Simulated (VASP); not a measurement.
# Zn5O3 (P3m1) in VASP: a series of runs

Runs on Zn5O3. Level: PBE. Tasks: single point.

Program: VASP 6.6.1. These are calculated values, not measurements. Logs are shortened: lines on timing, memory, paths and dates and some standing lists are left out, and cuts for length are marked.

**1. The cell of the first run**

The structure is trigonal, space group P3m1 (No. 156). The conventional cell has a = 3.167 Å, b = 3.167 Å, c = 12.119 Å, α = 90.00°, β = 90.00°, γ = 120.00°. Within 2.6 Å of Zn (site symmetry 3m) lie 4 O at 1.95 to 1.98 Å. Zn (site symmetry 3m) has 3 O at 2.01 Å and 3 Zn at 2.76 Å within 2.8 Å. Within 2.6 Å of Zn (site symmetry 3m) lie 4 O at 1.95 to 1.98 Å. Within 2.7 Å of Zn (site symmetry 3m) lie 1 O at 1.95 Å and 3 Zn at 2.60 Å. Zn (site symmetry 3m) has 12 Zn at 2.60 to 3.17 Å and 3 O at 3.43 Å within 3.5 Å. Within 2.6 Å of O (site symmetry 3m) lie 4 Zn at 1.95 to 1.98 Å. O (site symmetry 3m) has 4 Zn at 1.95 to 2.01 Å within 2.6 Å. O (site symmetry 3m) has 4 Zn at 1.95 to 1.98 Å within 2.6 Å.

**2. Single point, PBE (13.16 Å³/atom)**

File INCAR:

```
SYSTEM = Zn5O3
PREC = Accurate
ENCUT = 600
EDIFF = 1E-6
ISMEAR = 0
SIGMA = 0.1
LREAL = .FALSE.
LASPH = .TRUE.
NELM = 120
ALGO = Normal
ISIF = 2
LWAVE = .FALSE.
LCHARG = .FALSE.
GGA = PE
NBANDS = 49
GGA_COMPAT = .FALSE.
```

File KPOINTS:

```
regular mesh
0
G
  12 12 4
  0 0 0
```

File POSCAR:

```
Zn5O3
1.0
    3.1667174461      0.0000000000      0.0000000000
   -1.5833587230      2.7424577549      0.0000000000
    0.0000000000      0.0000000000     12.1192413590
Zn O
5 3
Direct
    0.0000000000      0.0000000000      0.4349314299
    0.3333333333      0.6666666667      0.6646524978
    0.3333333333      0.6666666667      0.2112990688
    0.0000000000      0.0000000000      0.9880791150
    0.6666666667      0.3333333333      0.8352512379
    0.3333333333      0.6666666667      0.3720298544
    0.0000000000      0.0000000000      0.5955843831
    0.0000000000      0.0000000000      0.1491724131
```

Potentials or basis: VASP PAW PBE potentials, release 64 (Zn, O).

Command:

```
cat potpaw_PBE.64/Zn/POTCAR potpaw_PBE.64/O/POTCAR > POTCAR
mpirun -np 1 vasp_std > vasp.out
```

OUTCAR:

```text
SYSTEM = Zn5O3
   PREC = Accurate
   ENCUT = 600
   EDIFF = 1E-6
   ISMEAR = 0
   LREAL = .FALSE.
   LASPH = .TRUE.
   NELM = 120
   ISIF = 2
   GGA = PE

 ion  position               nearest neighbor table
   1  0.000  0.000  0.435-   7 1.95   6 1.98   6 1.98   6 1.98
   2  0.333  0.667  0.665-   7 2.01   7 2.01   7 2.01   5 2.76   5 2.76   5 2.76
   3  0.333  0.667  0.211-   6 1.95   8 1.98   8 1.98   8 1.98
   4  0.000  0.000  0.988-   8 1.95   5 2.60   5 2.60   5 2.60
   5  0.667  0.333  0.835-   4 2.60   4 2.60   4 2.60   2 2.76   2 2.76   2 2.76
   6  0.333  0.667  0.372-   3 1.95   1 1.98   1 1.98   1 1.98
   7  0.000  0.000  0.596-   1 1.95   2 2.01   2 2.01   2 2.01
   8  0.000  0.000  0.149-   4 1.95   3 1.98   3 1.98   3 1.98

  LATTYP: Found a hexagonal cell.
 ALAT       =     3.1667174461
 C/A-ratio  =     3.8270674808

  Lattice vectors:

 A1 = (   3.1667174461,   0.0000000000,   0.0000000000)
 A2 = (  -1.5833587230,   2.7424577549,   0.0000000000)
 A3 = (   0.0000000000,   0.0000000000,  12.1192413590)

Analysis of symmetry for initial positions (statically):
=====================================================================
 Subroutine PRICEL returns:
 Original cell was already a primitive cell.

 Routine SETGRP: Setting up the symmetry group for a
 hexagonal supercell.

 Subroutine GETGRP returns: Found  6 space group operations
 (whereof  6 operations were pure point group operations)
 out of a pool of 24 trial point group operations.

The static configuration has the point symmetry C_3v.

Analysis of symmetry for dynamics (positions and initial velocities):
=====================================================================
 Subroutine PRICEL returns:
 Original cell was already a primitive cell.

 Routine SETGRP: Setting up the symmetry group for a
 hexagonal supercell.

 Subroutine GETGRP returns: Found  6 space group operations
 (whereof  6 operations were pure point group operations)
 out of a pool of 24 trial point group operations.

The dynamic configuration has the point symmetry C_3v.

 Subroutine INISYM returns: Found  6 space group operations
 (whereof  6 operations are pure point group operations),
 and found     1 'primitive' translations

----------------------------------------------------------------------------------------

                                     Primitive cell

  volume of cell :     105.2506
[... 106 lines left out ...]
   NFREE  =      0    steps in history (QN), initial steepest desc. (CG)
   ISIF   =      2    stress and relaxation
   ISYM   =      2    0-nonsym 1-usesym 2-fastsym
   POTIM  = 0.5000    time-step for ionic-motion
   TEBEG  =    0.0;   TEEND  =   0.0 temperature during run
   PSTRESS=    0.0 pullay stress
   NELECT =      78.0000    total number of electrons
   NUPDOWN=      -1.0000    fix difference up-down
   EMIN   =  10.00;   EMAX   =-10.00  energy-range for DOS
   EFERMI =   0.00;   METHOD = LEGACY
   ISMEAR =     0;   SIGMA  =   0.10  broadening in eV -4-tet -1-fermi 0-gaus
   EFERMI_NEDOS =   21; number of points for ismear=-14 and -15
   IALGO  =     38    algorithm
   IMIX   =      4    mixing-type and parameters
     AMIX     =   0.40;   BMIX     =  1.00
     AMIX_MAG =   1.60;   BMIX_MAG =  1.00
  volume/ion in A,a.u.               =      13.16        88.78
  Fermi-wavevector in a.u.,A,eV,Ry     =   1.481488  2.799606 29.862157  2.194807
  Thomas-Fermi vector in A             =   2.595392
   LORBIT       =      0    0 simple, 1 ext, 2 COOP (PROOUT), +10 PAW based schemes
   GGA     = PE    functional components
   LHFCALC =     F    Hartree Fock is set to
   AEXX    =    0.0000 exact exchange contribution
   IVDW    =     0    specifies the selected vdW correction
   LEPSILON=     F    determine dielectric tensor
   LRPA    =     F    only Hartree local field effects (RPA)
 non-spin polarized calculation
 Gauss-broadening in eV      SIGMA  =   0.10
  energy-cutoff  :      600.00
  volume of cell :      105.25
 maximum number of plane-waves:      3536
 NGX is ok and might be reduce to    28

 number of electron      77.9999990 magnetization

 Free energy of the ion-electron system (eV)
  ---------------------------------------------------
  ext. energy  EPLUGINS =         0.00000000
  ---------------------------------------------------
  free energy    TOTEN  =       -28.20934630 eV

  energy without entropy =      -28.20690124  energy(sigma->0) =      -28.20812377

 E-fermi :   2.4946     XC(G=0): -10.9563

 val. band max:        2.4902858609   @ k =   0.4167  -0.0000   0.5000
 cond. band min:       2.4980270046   @ k =   0.0000   0.4167   0.2500
 fundamental gap:      0.0077411436
 Fermi energy:         2.4945923803

 k-point     1 :       0.0000    0.0000    0.0000
  band No.  band energies     occupation
      1     -17.0425      2.00000
      2     -16.6600      2.00000
      3     -16.3111      2.00000
      4      -6.1682      2.00000
      5      -5.3428      2.00000
      6      -5.0269      2.00000
[... 1237 lines left out ...]
     48      12.0112      0.00000
     49      12.7912      0.00000

 [... further k-points ...]

------------------------ aborting loop because EDIFF is reached ----------------------------------------

  FORCE on cell =-STRESS in cart. coord.  units (eV):
  Direction    XX          YY          ZZ          XY          YZ          ZX
  --------------------------------------------------------------------------------------
  -------------------------------------------------------------------------------------
  Total        2.1805973      2.1805973      2.3297681      0.0000000      0.0000000      0.0000000
  in kB       33.1941356     33.1941356     35.4648872      0.0000000      0.0000000      0.0000000
  external PRESSURE =      33.9510528 kB  Pullay stress =       0.0000000 kB

 VOLUME and BASIS-vectors are now :
 -----------------------------------------------------------------------------
  energy-cutoff  :      600.00
  volume of cell :      105.25
      direct lattice vectors                 reciprocal lattice vectors
     3.166717446  0.000000000  0.000000000     0.315784410  0.182318214  0.000000000
    -1.583358723  2.742457755  0.000000000     0.000000000  0.364636428  0.000000000
     0.000000000  0.000000000 12.119241359     0.000000000  0.000000000  0.082513416

 POSITION                                       TOTAL-FORCE (eV/Angst)
 -----------------------------------------------------------------------------------
      0.00000      0.00000      5.27104        -0.000000     -0.000000      0.000337
     -0.00000      1.82831      8.05508        -0.000000     -0.000000      0.047334
     -0.00000      1.82831      2.56078        -0.000000      0.000000      0.004977
      0.00000      0.00000     11.97477        -0.000000     -0.000000     -0.055662
      1.58336      0.91415     10.12261         0.000000     -0.000000     -0.008487
     -0.00000      1.82831      4.50872         0.000000      0.000000     -0.002221
      0.00000      0.00000      7.21803         0.000000     -0.000000      0.014494
      0.00000      0.00000      1.80786        -0.000000     -0.000000     -0.000773
 -----------------------------------------------------------------------------------
    total drift:                                0.000000     -0.000001      0.000376

  FREE ENERGIE OF THE ION-ELECTRON SYSTEM (eV)
  ---------------------------------------------------
  free  energy   TOTEN  =       -28.2093463036 eV

  energy  without entropy=      -28.2069012361  energy(sigma->0) =      -28.20812377
```

OSZICAR:

```text
N       E                     dE             d eps       ncg     rms          rms(c)
DAV:   1     0.806495152587E+03    0.80650E+03   -0.40495E+04  6762   0.261E+03
DAV:   2     0.940186170483E+02   -0.71248E+03   -0.67047E+03  6818   0.571E+02
DAV:   3    -0.266969416116E+02   -0.12072E+03   -0.11729E+03  7351   0.204E+02
DAV:   4    -0.337548321836E+02   -0.70579E+01   -0.70069E+01  7731   0.507E+01
DAV:   5    -0.338289941234E+02   -0.74162E-01   -0.74109E-01  7387   0.518E+00    0.184E+01
DAV:   6    -0.278338338871E+02    0.59952E+01   -0.17773E+01 11445   0.743E+01    0.106E+01
DAV:   7    -0.283048912396E+02   -0.47106E+00   -0.63159E+00  6962   0.181E+01    0.736E+00
DAV:   8    -0.284432457691E+02   -0.13835E+00   -0.25705E+00  9982   0.284E+01    0.324E+00
DAV:   9    -0.282148640229E+02    0.22838E+00   -0.73517E-01 10563   0.166E+01    0.120E+00
DAV:  10    -0.282062044990E+02    0.86595E-02   -0.23714E-01  9005   0.402E+00    0.186E-01
DAV:  11    -0.282092204477E+02   -0.30159E-02   -0.31447E-02  7807   0.184E+00    0.168E-01
DAV:  12    -0.282092484340E+02   -0.27986E-04   -0.16910E-03  7704   0.961E-01    0.678E-02
DAV:  13    -0.282093653596E+02   -0.11693E-03   -0.54199E-04  9151   0.314E-01    0.431E-02
DAV:  14    -0.282093409538E+02    0.24406E-04   -0.25263E-04  8662   0.383E-01    0.110E-02
DAV:  15    -0.282093458338E+02   -0.48799E-05   -0.38164E-05  7213   0.637E-02    0.965E-03
DAV:  16    -0.282093463036E+02   -0.46983E-06   -0.62242E-06  7887   0.398E-02
   1 F= -.28209346E+02 E0= -.28208124E+02  d E =-.244507E-02
```

stdout:

```text
POSCAR found type information on POSCAR ZnO
 POSCAR found :  2 types and       8 ions
 scaLAPACK will be used
 LDA part: xc-table for (Slater+PW92), standard interpolation
 POSCAR, INCAR and KPOINTS ok, starting setup
 FFT: planning ... GRIDC
 FFT: planning ... GRID_SOFT
 FFT: planning ... GRID
 WAVECAR not read
 entering main loop
```

It took 15 min on 1 thread of Oxide Virtual Turin-like, shared host; peak memory 0.43 GiB.

What came out:

* Free energy: -28.2093 eV
* Pressure: 3.4 GPa
* Largest force: 0.056 eV/Å
* Band gap on the k mesh: zero (bands 39 and 40 overlap by 0.67 eV)

Forces on the atoms (eV/Å):
```
Zn   0.000  0.000  0.000
Zn   0.000  0.000  0.047
Zn   0.000  0.000  0.005
Zn   0.000  0.000 -0.056
Zn   0.000  0.000 -0.008
O    0.000  0.000 -0.002
O    0.000  0.000  0.014
O    0.000  0.000 -0.001
```

Levels at points of the mesh, in eV from the Fermi level:
```
           k point  band 35  band 36  band 37  band 38  band 39  band 40  band 41  band 42  band 43  band 44
(0.00, 0.00, 0.00)    -1.85    -1.85    -1.46    -1.46    -1.38    -0.23     2.54     2.92     5.47     7.19
(0.50, 0.00, 0.00)    -3.07    -2.81    -2.38    -2.20    -2.20     0.53     1.87     4.37     4.84     5.42
(0.00, 0.00, 0.50)    -2.12    -1.85    -1.85    -1.46    -1.46     0.73     1.32     3.97     4.84     7.94
(0.50, 0.00, 0.50)    -3.15    -2.82    -2.34    -2.21    -2.20     0.46     1.98     4.31     4.72     5.65
```

Caveat: the cell stands under pressure; semilocal functionals underestimate gaps, and a narrow one can read as zero.

**3. Single point, PBE (13.97 Å³/atom)**

This run uses another cell than the first one, of 13.97 Å³/atom.

File INCAR:

```
SYSTEM = Zn5O3
ALGO = Normal
EDIFF = 1E-6
ENCUT = 600
GGA = PE
GGA_COMPAT = .False.
ISIF = 2
ISMEAR = 0
LASPH = .True.
LCHARG = .False.
LREAL = .False.
LWAVE = .False.
NBANDS = 49
NELM = 120
PREC = Accurate
SIGMA = 0.1
```

File KPOINTS:

```
k-points
0
Gamma
  12 12 4
  0 0 0
```

File POSCAR:

```
Zn5O3
1.0
    3.2425169859      0.0000000000      0.0000000000
   -1.6212584929      2.8081020820      0.0000000000
    0.0000000000      0.0000000000     12.2742519842
Zn O
5 3
Direct
    0.0000000000      0.0000000000      0.4325130906
    0.3333333333      0.6666666667      0.6590002867
    0.3333333333      0.6666666667      0.2116863765
    0.0000000000      0.0000000000      0.9910305827
    0.6666666667      0.3333333333      0.8369298509
    0.3333333333      0.6666666667      0.3730593657
    0.0000000000      0.0000000000      0.5941504612
    0.0000000000      0.0000000000      0.1526299856
```

Potentials or basis: VASP PAW PBE potentials, release 64 (Zn, O).

Command:

```
cat potpaw_PBE.64/Zn/POTCAR potpaw_PBE.64/O/POTCAR > POTCAR
mpirun -np 1 vasp_std > vasp.out
```

Run time: 17 min. Hardware: 1 thread of Oxide Virtual Turin-like, shared host; peak memory 0.43 GiB.

The run converged. Its results:

| Item | Value |
| --- | --- |
| Free energy | -28.2381 eV |
| Pressure | -1.8 GPa |
| Largest force | 0.060 eV/Å |
| Band gap on the k mesh | zero (bands 39 and 40 overlap by 0.62 eV) |

Forces in eV/Å, atoms in the order of the input:
```
Zn   0.000  0.000  0.012
Zn   0.000  0.000  0.038
Zn   0.000  0.000  0.004
Zn   0.000  0.000 -0.060
Zn   0.000  0.000 -0.009
O    0.000  0.000 -0.004
O    0.000  0.000  0.012
O    0.000  0.000  0.007
```

Stress tensor (GPa, compression positive):
```
-1.88  0.00  0.00
 0.00 -1.88  0.00
 0.00  0.00 -1.73
```

Levels at points of the mesh, in eV from the Fermi level:
```
           k point  band 35  band 36  band 37  band 38  band 39  band 40  band 41  band 42  band 43  band 44
(0.00, 0.00, 0.00)    -1.91    -1.91    -1.55    -1.55    -1.36    -0.42     2.32     2.61     5.12     6.97
(0.50, 0.00, 0.00)    -2.97    -2.85    -2.34    -2.29    -2.04     0.59     1.74     4.11     4.60     5.27
(0.00, 0.00, 0.50)    -2.18    -1.91    -1.91    -1.55    -1.55     0.58     1.09     3.56     4.63     7.71
(0.50, 0.00, 0.50)    -3.06    -2.86    -2.29    -2.21    -2.14     0.52     1.84     4.09     4.49     5.34
```

Caveat: semilocal functionals underestimate gaps, and a narrow one can read as zero.

**4. Single point, PBE (14.38 Å³/atom)**

This run uses another cell than the first one, of 14.38 Å³/atom.

File INCAR:

```
ALGO = Normal
EDIFF = 1E-6
ENCUT = 600
GGA = PE
GGA_COMPAT = F
ISIF = 2
ISMEAR = 0
LASPH = T
LCHARG = F
LREAL = F
LWAVE = F
NBANDS = 49
NELM = 120
PREC = Accurate
SIGMA = 0.1
```

File KPOINTS:

```
k-points
0
Gamma
  12 12 4
```

File POSCAR:

```
Zn5O3
1.0
    3.2771974451      0.0000000000      0.0000000000
   -1.6385987225      2.8381362407      0.0000000000
    0.0000000000      0.0000000000     12.3658216888
Zn O
5 3
Direct
    0.0000000000      0.0000000000      0.4312410664
    0.3333333333      0.6666666667      0.6555509847
    0.3333333333      0.6666666667      0.2120510421
    0.0000000000      0.0000000000      0.9927923747
    0.6666666667      0.3333333333      0.8383403003
    0.3333333333      0.6666666667      0.3734677263
    0.0000000000      0.0000000000      0.5931274437
    0.0000000000      0.0000000000      0.1544290617
```

Command:

```
cat potpaw_PBE.64/Zn/POTCAR potpaw_PBE.64/O/POTCAR > POTCAR
mpirun -np 1 vasp_std > vasp.out
```

Wall time 14 min (1 thread of Oxide Virtual Turin-like, shared host); peak memory 0.45 GiB.

The run converged. Its results:

* Free energy: -28.1814 eV
* Pressure: -3.8 GPa
* Largest force: 0.044 eV/Å
* Band gap on the k mesh: zero (bands 39 and 40 overlap by 0.73 eV)

Forces on the atoms (eV/Å):
```
Zn   0.000  0.000  0.001
Zn   0.000  0.000  0.039
Zn   0.000  0.000  0.004
Zn   0.000  0.000 -0.044
Zn   0.000  0.000 -0.010
O    0.000  0.000 -0.002
O    0.000  0.000  0.013
O    0.000  0.000 -0.003
```

Stress tensor (GPa, compression positive):
```
-3.80  0.00  0.00
 0.00 -3.80  0.00
 0.00  0.00 -3.68
```

Levels at points of the mesh, in eV from the Fermi level:
| k point | band 36 | band 37 | band 38 | band 39 | band 40 | band 41 | band 42 | band 43 |
| --- | --- | --- | --- | --- | --- | --- | --- | --- |
| (0.00, 0.00, 0.00) | -1.94 | -1.59 | -1.59 | -1.36 | -0.51 | 2.21 | 2.45 | 4.96 |
| (0.50, 0.00, 0.00) | -2.87 | -2.33 | -2.32 | -1.95 | 0.63 | 1.70 | 3.98 | 4.47 |
| (0.00, 0.00, 0.50) | -1.94 | -1.94 | -1.59 | -1.59 | 0.51 | 0.97 | 3.37 | 4.52 |
| (0.50, 0.00, 0.50) | -2.88 | -2.33 | -2.20 | -2.04 | 0.57 | 1.79 | 3.99 | 4.38 |

Caveat: the cell stands under tension; semilocal functionals underestimate gaps, and a narrow one can read as zero.

**5. Summary**

```tsv
cell	gap on the mesh (eV)	pressure (GPa)	largest force (eV/Å)
a = 3.167, b = 3.167, c = 12.119 Å, angles 90.0, 90.0, 120.0°, 8 atoms, atomic positions A	none	3.4	0.06
a = 3.243, b = 3.243, c = 12.274 Å, angles 90.0, 90.0, 120.0°, 8 atoms, atomic positions B	none	-1.8	0.06
a = 3.277, b = 3.277, c = 12.366 Å, angles 90.0, 90.0, 120.0°, 8 atoms, atomic positions C	none	-3.8	0.04
```

Alike in all rows: task single point; level PBE; potentials or basis VASP PAW PBE potentials, release 64 (Zn, O); no spin polarisation; k mesh 12 × 12 × 4; cutoff (eV) 600; smearing gaussian 0.1 eV.

Caveats: semilocal functionals underestimate gaps, and a narrow one can read as zero; the cell stands under pressure (at least some runs); the cell stands under tension (at least some runs).

Absolute energies hang on the potentials; compare differences alone.

The gap in the log of VASP goes by the Fermi energy; the results here count the filled bands.